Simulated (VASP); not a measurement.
Crystal: BiTe.

```
CELL_PARAMETERS angstrom
4.90726 0.00000 0.00000
-2.45363 4.24981 0.00000
0.00000 0.00000 8.03695
ATOMIC_POSITIONS crystal
Bi 0.66667 0.33333 0.00000
Bi 0.33333 0.66667 0.50000
Te 0.66667 0.33333 0.62520
Te 0.33333 0.66667 0.12520
```

- Program: VASP 6.6.1
- Task: relaxation of cell and atoms
- Functional: PBE
- Potentials or basis: VASP PAW PBE potentials, release 64 (Bi_d, Te)
- Cutoff: 600 eV
- k mesh: 8 × 8 × 4
- Occupations: gaussian, width 0.05 eV
- Spin: no spin polarisation

At the start: pressure 4.6 GPa; volume 41.90 Å³/atom.

Where does the relaxation end?

Over 28 steps the energy falls by 126.2 meV/atom and the volume is 50.24 Å³/atom (+19.9 %); space group P6_3mc (No. 186, to 0.1 Å) before and after.

The path:
```
step  energy change (eV)  largest force (eV/Å)  pressure (GPa)  volume (Å³)
   1              0.0000                0.5767            4.65       167.61
   2             -0.3226                0.4100           -1.02       198.86
   3             -0.3384                0.4148           -0.24       192.23
   4             -0.3892                0.3255           -0.09       192.04
   5             -0.4616                0.0705            0.78       191.24
   6             -0.4628                0.0059            0.61       191.38
   7             -0.4749                0.0516           -0.15       198.65
   8             -0.4754                0.0430           -0.02       197.36
   9             -0.4770                0.0566            0.02       197.48
  10             -0.4803                0.0952            0.15       197.83
  11             -0.4800                0.1664            0.42       198.39
  12             -0.4814                0.1312            0.28       198.13
  13             -0.4818                0.1298            0.27       198.31
  14             -0.4830                0.1258            0.23       198.82
  15             -0.4852                0.1179            0.15       199.85
  16             -0.4883                0.1071           -0.01       201.88
  17             -0.4919                0.0647           -0.33       205.85
  18             -0.4939                0.0515           -0.34       206.20
  19             -0.4976                0.0086           -0.41       207.15
  20             -0.5010                0.0176           -0.22       205.53
  21             -0.5022                0.0445           -0.04       204.03
  22             -0.5022                0.0465           -0.03       203.92
  23             -0.5026                0.0412           -0.03       203.70
  24             -0.5037                0.0246           -0.03       203.03
  25             -0.5047                0.0078           -0.04       201.70
  26             -0.5047                0.0144           -0.04       201.42
  27             -0.5048                0.0033            0.05       200.61
  28             -0.5048                0.0045            0.01       200.96
```

Final structure:
```cif
data_structure
_symmetry_space_group_name_H-M 'P 1'
_symmetry_Int_Tables_number 1
_cell_length_a 4.8145
_cell_length_b 4.8145
_cell_length_c 10.0111
_cell_angle_alpha 90.000
_cell_angle_beta 90.000
_cell_angle_gamma 120.000
_cell_volume 200.96
loop_
_atom_site_label
_atom_site_type_symbol
_atom_site_fract_x
_atom_site_fract_y
_atom_site_fract_z
_atom_site_occupancy
Bi1 Bi 0.66667 0.33333 0.00144 1
Bi2 Bi 0.33333 0.66667 0.50144 1
Te1 Te 0.66667 0.33333 0.62376 1
Te2 Te 0.33333 0.66667 0.12376 1
```

Caveat: the volume moved by over 15 % at a fixed basis, so the end points are rough; this functional lacks dispersion, which binds layers or chains, so the pressure and a relaxed spacing across them are unreliable.

Cost: the PBE cell relaxation behind this (4 atoms in its input) took 57 min of wall time on one MPI rank of Intel Xeon 8259CL. Command: `mpirun -np 1 vasp_std > vasp.out`. The host was shared, so the time is rough.
